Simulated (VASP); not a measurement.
# TiOsO3 (R3c) in VASP: single point with r2SCAN

Aim: the single point of TiOsO3 with r2SCAN.

Everything below comes from runs of VASP 6.6.1. Logs are shortened: lines on timing, memory, paths and dates and some standing lists are left out, and cuts for length are marked.

**1. The cell of the first run**

The structure is trigonal, space group R3c (No. 161). The conventional cell has a = 4.727 Å, b = 4.727 Å, c = 15.808 Å, α = 90.00°, β = 90.00°, γ = 120.00°. Within 2.9 Å of Os (site symmetry 3) lie 6 O at 2.04 to 2.08 Å and 4 Ti at 2.73 to 2.81 Å. Within 2.6 Å of Ti (site symmetry 3) lie 6 O at 1.97 to 2.12 Å. Within 2.8 Å of O (site symmetry 1) lie 2 Ti at 1.97 to 2.12 Å and 2 Os at 2.04 to 2.08 Å and 6 O at 2.70 to 2.78 Å.

**2. Single point, r2SCAN**

File POSCAR:

```
TiOsO3
1.0
    4.7267393395      0.0000002640      0.0000001838
   -2.3633698984      4.0934762130      0.0000000689
   -2.3633699509      1.3644917760      5.2694141267
Os Ti O
2 2 6
Direct
    0.0278159064     -0.0278159064      0.0834477193
    0.5278159064      0.4721840936      0.5834477193
    0.2053699809      0.7946300191      0.6161099426
    0.7053699809      0.2946300191      0.1161099426
    0.2881355227      0.0515795864      0.8451641127
    0.9484204136      0.3913918236      0.8451641127
    0.6086081764      0.7118644773      0.8451641127
    0.4484204136      0.2118644773      0.3451641127
    0.1086081764      0.5515795864      0.3451641127
    0.7881355227      0.8913918236      0.3451641127
```

File INCAR.step1:

```
SYSTEM = TiOsO3
  PREC = Accurate
  ENCUT = 770
  ISMEAR = -1
  SIGMA = 0.0136
  LREAL = .False.
  LASPH = .True.
  NELM = 120
  NBANDS = 57
  GGA = PE
  ALGO = Normal
  EDIFF = 1E-5
  LWAVE = .True.
  LCHARG = .False.
  GGA_COMPAT = .False.
```

File INCAR.step2:

```
SYSTEM = TiOsO3
  PREC = Accurate
  ENCUT = 770
  EDIFF = 1E-6
  ISMEAR = -1
  SIGMA = 0.0136
  LREAL = .False.
  LASPH = .True.
  NELM = 120
  ALGO = Normal
  ISIF = 2
  LWAVE = .False.
  LCHARG = .False.
  METAGGA = R2SCAN
  LMIXTAU = .True.
  NBANDS = 57
  ISTART = 1
  GGA_COMPAT = .False.
```

File KPOINTS:

```
Automatic mesh
0
Gamma
  4 4 4
  0 0 0
```

Potentials or basis: VASP PAW PBE potentials, release 64 (Os_sv_GW, Ti_sv, O).

The run is started by

```sh
> cat potpaw_PBE.64/Os_sv_GW/POTCAR potpaw_PBE.64/Ti_sv/POTCAR potpaw_PBE.64/O/POTCAR > POTCAR
> cp INCAR.step1 INCAR
> mpirun -np 1 vasp_std > vasp.out
> cp INCAR.step2 INCAR
> mpirun -np 1 vasp_std > vasp.out
```

OUTCAR:

```text
SYSTEM = TiOsO3
   PREC = Accurate
   ENCUT = 770
   EDIFF = 1E-6
   ISMEAR = -1
   LREAL = .False.
   LASPH = .True.
   NELM = 120
   ISIF = 2
   METAGGA = R2SCAN
   ISTART = 1

 ion  position               nearest neighbor table
   1  0.028  0.972  0.083-   6 2.04   7 2.04   5 2.04  10 2.08   8 2.08   9 2.08   4 2.73   4 2.73
                             4 2.73   3 2.81
   2  0.528  0.472  0.583-   9 2.04  10 2.04   8 2.04   7 2.08   5 2.08   6 2.08   3 2.73   3 2.73
                             3 2.73   4 2.81
   3  0.205  0.795  0.616-   7 1.97   6 1.97   5 1.97   9 2.12   8 2.12  10 2.12   2 2.73   2 2.73
                             2 2.73   1 2.81
   4  0.705  0.295  0.116-  10 1.97   9 1.97   8 1.97   6 2.12   5 2.12   7 2.12   1 2.73   1 2.73
                             1 2.73   2 2.81
   5  0.288  0.052  0.845-   3 1.97   1 2.04   2 2.08   4 2.12
   6  0.948  0.391  0.845-   3 1.97   1 2.04   2 2.08   4 2.12
   7  0.609  0.712  0.845-   3 1.97   1 2.04   2 2.08   4 2.12
   8  0.448  0.212  0.345-   4 1.97   2 2.04   1 2.08   3 2.12
   9  0.109  0.552  0.345-   4 1.97   2 2.04   1 2.08   3 2.12
  10  0.788  0.891  0.345-   4 1.97   2 2.04   1 2.08   3 2.12

  LATTYP: Found a trigonal (rhomboedric) cell.
 ALAT       =     5.9341453108
 COS(alpha) =     0.6827680232

  Lattice vectors:

 A1 = (  -0.0000000525,  -2.7289844370,   5.2694140578)
 A2 = (   2.3633693886,   1.3644920400,   5.2694143105)
 A3 = (  -2.3633699509,   1.3644917760,   5.2694141267)

Analysis of symmetry for initial positions (statically):
=====================================================================
 Subroutine PRICEL returns:
 Original cell was already a primitive cell.

 Routine SETGRP: Setting up the symmetry group for a
 trigonal (rhombohedral) supercell.

 Subroutine GETGRP returns: Found  6 space group operations
 (whereof  3 operations were pure point group operations)
 out of a pool of 12 trial point group operations.

The static configuration has the point symmetry C_3 .
 The point group associated with its full space group is C_3v.

Analysis of symmetry for dynamics (positions and initial velocities):
=====================================================================
 Subroutine PRICEL returns:
 Original cell was already a primitive cell.

 Routine SETGRP: Setting up the symmetry group for a
 trigonal (rhombohedral) supercell.

 Subroutine GETGRP returns: Found  6 space group operations
 (whereof  3 operations were pure point group operations)
 out of a pool of 12 trial point group operations.

The dynamic configuration has the point symmetry C_3 .
 The point group associated with its full space group is C_3v.

 Subroutine INISYM returns: Found  6 space group operations
 (whereof  3 operations are pure point group operations),
 and found     1 'primitive' translations

----------------------------------------------------------------------------------------

                                     Primitive cell

  volume of cell :     101.9568

  direct lattice vectors                    reciprocal lattice vectors
     4.726739339  0.000000264  0.000000184     0.211562323  0.122145579  0.063258152
    -2.363369898  4.093476213  0.000000069    -0.000000011  0.244291142 -0.063258129
    -2.363369951  1.364491776  5.269414127    -0.000000007 -0.000000007  0.189774417

  length of vectors
     4.726739340  4.726739339  5.934145311     0.252348475  0.252348475  0.189774417

  position of ions in fractional coordinates (direct lattice)
     0.027815906  0.972184094  0.083447719
     0.527815906  0.472184094  0.583447719
     0.205369981  0.794630019  0.616109943
     0.705369981  0.294630019  0.116109943
     0.288135523  0.051579586  0.845164113
     0.948420414  0.391391824  0.845164113
     0.608608176  0.711864477  0.845164113
     0.448420414  0.211864477  0.345164113
     0.108608176  0.551579586  0.345164113
     0.788135523  0.891391824  0.345164113

  ion indices of the primitive-cell ions
   primitive index   ion index
                 1           1
                 2           2
                 3           3
                 4           4
                 5           5
                 6           6
                 7           7
                 8           8
                 9           9
                10          10

----------------------------------------------------------------------------------------

 KPOINTS: Automatic mesh

Automatic generation of k-mesh.
 Grid dimensions read from file:
 generate k-points for:    4    4    4

 Generating k-lattice:

  Cartesian coordinates                     Fractional coordinates (reciprocal lattice)
     0.052890581  0.030536395  0.015814538     0.250000000 -0.000000000  0.000000000
    -0.000000003  0.061072785 -0.015814532     0.000000000  0.250000000 -0.000000000
    -0.000000002 -0.000000002  0.047443604     0.000000000  0.000000000  0.250000000

  Length of vectors
     0.063087119  0.063087119  0.047443604

  Shift w.r.t. Gamma in fractional coordinates (k-lattice)
     0.000000000  0.000000000  0.000000000

 Subroutine IBZKPT returns following result:
 ===========================================

 Found     13 irreducible k-points:

 Following reciprocal coordinates:
            Coordinates               Weight
  0.000000  0.000000  0.000000      1.000000
  0.250000 -0.000000  0.000000      6.000000
  0.500000 -0.000000  0.000000      3.000000
  0.250000  0.250000  0.000000      6.000000
  0.500000  0.250000  0.000000     12.000000
 -0.250000  0.250000  0.000000      6.000000
  0.500000  0.500000  0.000000      3.000000
  0.000000 -0.000000  0.250000      2.000000
  0.250000 -0.000000  0.250000      6.000000
  0.500000 -0.000000  0.250000      6.000000
  0.250000  0.500000  0.250000      6.000000
  0.250000 -0.250000  0.250000      6.000000
  0.000000 -0.000000  0.500000      1.000000
   k-points           NKPTS =     13   k-points in BZ     NKDIM =     13   number of bands    NBANDS=     57
   number of dos      NEDOS =    301   number of ions     NIONS =     10
   total plane-waves  NPLWV = 124416
   dimension x,y,z NGX =    48 NGY =   48 NGZ =   54
   dimension x,y,z NGXF=    96 NGYF=   96 NGZF=  108
   ions per type =               2   2   6
   NGX,Y,Z   is equivalent  to a cutoff of  16.88, 16.88, 15.13 a.u.
   NGXF,Y,Z  is equivalent  to a cutoff of  33.76, 33.76, 30.26 a.u.
 SYSTEM =  TiOsO3
   PREC   = accura    normal or accurate (medium, high low for compatibility)
   ISTART =      1    job   : 0-new  1-cont  2-samecut
   ICHARG =      0    charge: 1-file 2-atom 10-const
   ISPIN  =      1    spin polarized calculation?
   LNONCOLLINEAR =      F non collinear calculations
   LSORBIT =      F    spin-orbit coupling
   LASPH  =      T    aspherical Exc in radial PAW
   ENCUT  =  770.0 eV  56.59 Ry    7.52 a.u.  10.69 10.69 13.43*2*pi/ulx,y,z
   NELM   =    120;   NELMIN=  2; NELMDL=  0     # of ELM steps
   EDIFF  = 0.1E-05   stopping-criterion for ELM
   LREAL  =      F    real-space projection
   EDIFFG = 0.1E-04   stopping-criterion for IOM
   NSW    =      0    number of steps for IOM
   IBRION =     -1    ionic relax: 0-MD 1-quasi-New 2-CG
   NFREE  =      0    steps in history (QN), initial steepest desc. (CG)
   ISIF   =      2    stress and relaxation
   ISYM   =      2    0-nonsym 1-usesym 2-fastsym
   POTIM  = 0.5000    time-step for ionic-motion
   TEBEG  =    0.0;   TEEND  =   0.0 temperature during run
   PSTRESS=    0.0 pullay stress
   NELECT =      92.0000    total number of electrons
   NUPDOWN=      -1.0000    fix difference up-down
   EMIN   =  10.00;   EMAX   =-10.00  energy-range for DOS
   EFERMI =   0.00;   METHOD = LEGACY
   ISMEAR =    -1;   SIGMA  =   0.01  broadening in eV -4-tet -1-fermi 0-gaus
   EFERMI_NEDOS =   21; number of points for ismear=-14 and -15
   IALGO  =     38    algorithm
   IMIX   =      4    mixing-type and parameters
     AMIX     =   0.40;   BMIX     =  1.00
     AMIX_MAG =   1.60;   BMIX_MAG =  1.00
  volume/ion in A,a.u.               =      10.20        68.80
  Fermi-wavevector in a.u.,A,eV,Ry     =   1.581972  2.989493 34.050405  2.502634
  Thomas-Fermi vector in A             =   2.681966
   LORBIT       =      0    0 simple, 1 ext, 2 COOP (PROOUT), +10 PAW based schemes
   METAGGA = R2SCAN    functional components
   LHFCALC =     F    Hartree Fock is set to
   AEXX    =    0.0000 exact exchange contribution
   IVDW    =     0    specifies the selected vdW correction
   LEPSILON=     F    determine dielectric tensor
   LRPA    =     F    only Hartree local field effects (RPA)
 non-spin polarized calculation
  energy-cutoff  :      770.00
  volume of cell :      101.96
 maximum number of plane-waves:      4973
 NGX is ok and might be reduce to    48

 number of electron      91.9999999 magnetization

 Free energy of the ion-electron system (eV)
  ---------------------------------------------------
  ext. energy  EPLUGINS =         0.00000000
  ---------------------------------------------------
  free energy    TOTEN  =      -190.29571941 eV

  energy without entropy =     -190.29500071  energy(sigma->0) =     -190.29536006

 E-fermi :   9.4034     XC(G=0): -13.3213

 val. band max:        9.3979159085   @ k =   0.0000   0.0000   0.0000
 cond. band min:       9.4223295441   @ k =   0.0000   0.0000   0.0000
 fundamental gap:      0.0244136357
 Fermi energy:         9.4034015910

 k-point     1 :       0.0000    0.0000    0.0000
  band No.  band energies     occupation
      1     -79.7818      2.00000
      2     -79.7810      2.00000
      3     -51.4538      2.00000
      4     -51.4470      2.00000
      5     -38.7813      2.00000
      6     -38.7418      2.00000
[... 49 lines left out ...]
     56      12.0304      0.00000
     57      12.7182      0.00000

 k-point     2 :       0.2500   -0.0000    0.0000
  band No.  band energies     occupation
      1     -79.7817      2.00000
      2     -79.7811      2.00000
      3     -51.4531      2.00000
      4     -51.4483      2.00000
      5     -38.7754      2.00000
      6     -38.7474      2.00000
[... 49 lines left out ...]
     56      12.2539      0.00000
     57      13.0909      0.00000

 k-point     3 :       0.5000   -0.0000    0.0000
  band No.  band energies     occupation
      1     -79.7814      2.00000
      2     -79.7814      2.00000
      3     -51.4510      2.00000
      4     -51.4510      2.00000
      5     -38.7612      2.00000
      6     -38.7612      2.00000
[... 534 lines left out ...]
      1     -79.7815      2.00000
      2     -79.7813      2.00000
      3     -51.4515      2.00000
      4     -51.4499      2.00000
      5     -38.7662      2.00000
      6     -38.7569      2.00000
[... 49 lines left out ...]
     56      12.4007      0.00000
     57      12.7066      0.00000

 k-point    13 :       0.0000   -0.0000    0.5000
  band No.  band energies     occupation
      1     -79.7814      2.00000
      2     -79.7814      2.00000
      3     -51.4504      2.00000
      4     -51.4504      2.00000
      5     -38.7612      2.00000
      6     -38.7612      2.00000
[... 49 lines left out ...]
     56      12.2193      0.00000
     57      13.2921      0.00000

------------------------ aborting loop because EDIFF is reached ----------------------------------------

  FORCE on cell =-STRESS in cart. coord.  units (eV):
  Direction    XX          YY          ZZ          XY          YZ          ZX
  --------------------------------------------------------------------------------------
  -------------------------------------------------------------------------------------
  Total        0.6670097      0.6670097      0.6690245     -0.0000000     -0.0000000     -0.0000000
  in kB       10.4815731     10.4815731     10.5132342     -0.0000000     -0.0000000     -0.0000000
  external PRESSURE =      10.4921268 kB  Pullay stress =       0.0000000 kB

 VOLUME and BASIS-vectors are now :
 -----------------------------------------------------------------------------
  energy-cutoff  :      770.00
  volume of cell :      101.96
      direct lattice vectors                 reciprocal lattice vectors
     4.726739339  0.000000264  0.000000184     0.211562323  0.122145579  0.063258152
    -2.363369898  4.093476213  0.000000069    -0.000000011  0.244291142 -0.063258129
    -2.363369951  1.364491776  5.269414127    -0.000000007 -0.000000007  0.189774417

 POSITION                                       TOTAL-FORCE (eV/Angst)
 -----------------------------------------------------------------------------------
     -2.36337      4.09348      0.43972         0.000000      0.000000     -0.030721
     -0.00000      2.72898      3.07443         0.000000      0.000000     -0.030721
     -2.36337      4.09348      3.24654        -0.000000     -0.000000      0.012337
      2.36337      1.36449      0.61183        -0.000000     -0.000000      0.012337
     -0.75740      1.36436      4.45352        -0.025332      0.006252      0.006128
      1.56050      2.75537      4.45352         0.007252     -0.025065      0.006128
     -0.80310      4.06722      4.45352         0.018081      0.018812      0.006128
      0.80310      1.33824      1.81881        -0.018081      0.018812      0.006128
     -1.60597      2.72885      1.81881         0.025332      0.006252      0.006128
      0.80287      4.11987      1.81881        -0.007252     -0.025065      0.006128
 -----------------------------------------------------------------------------------
    total drift:                               -0.000006      0.000004      0.001841

  FREE ENERGIE OF THE ION-ELECTRON SYSTEM (eV)
  ---------------------------------------------------
  free  energy   TOTEN  =      -190.2957194068 eV

  energy  without entropy=     -190.2950007064  energy(sigma->0) =     -190.29536006
```

Wall time 16 min (1 thread of AMD EPYC 7R13 (Zen 3), shared host); peak memory 0.42 GiB.

What came out:

```
Free energy            : -190.2957 eV
Pressure               : 1.0 GPa
Largest force          : 0.031 eV/Å
Band gap on the k mesh : 0.02 eV
```

Forces in eV/Å, atoms in the order of the input:
```
Os   0.000  0.000 -0.031
Os   0.000  0.000 -0.031
Ti   0.000  0.000  0.012
Ti   0.000  0.000  0.012
O   -0.025  0.006  0.006
O    0.007 -0.025  0.006
O    0.018  0.019  0.006
O   -0.018  0.019  0.006
O    0.025  0.006  0.006
O   -0.007 -0.025  0.006
```

Caveat: the PAW data sets were made with another functional, which shifts forces and pressure a little; spin-orbit coupling is left out, which moves the levels of the heavy elements. A k mesh can miss the band edges.
